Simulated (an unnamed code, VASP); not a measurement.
One calculation of Ru, two programs

```xyz
2
Lattice="2.7078 0.0000 0.0000 -1.3539 2.3450 0.0000 0.0000 0.0000 4.2681" Properties=species:S:1:pos:R:3 pbc="T T T"
Ru    0.0000    1.5634    1.0670
Ru    1.3539    0.7817    3.2011
```

Alike in both runs: task relaxation of cell and atoms; functional r2SCAN; k mesh 18 × 18 × 10; occupations gaussian, width 0.1 eV; no spin polarisation.

|  | VASP | unnamed code |
| --- | --- | --- |
| version | VASP 6.6.1 | unnamed code |
| potentials or method | VASP PAW PBE potentials, release 64 (Ru_pv) | scalar-relativistic, plane waves, PAW |
| plane-wave cutoff (eV) | 600 | 500 |
| valence electrons in the cell | 28 | 32 |

```csv
,VASP,unnamed code,unnamed code less VASP
"gap on the k mesh at the Fermi level, each at its own relaxed structure (eV)",none,none,-
relaxed volume (Å³/atom),13.55,13.49,-0.061
relaxed length of the cell vector where the two differ most in proportion (Å),4.273,4.266,-0.0071
```

VASP's potentials were made for PBE, not for r2SCAN. A gap of «none» marks a metal or a gap that the smearing closes. VASP's potentials hold 28 valence electrons a cell and the unnamed code's 32, so a difference there can come from the potentials and not from the codes.
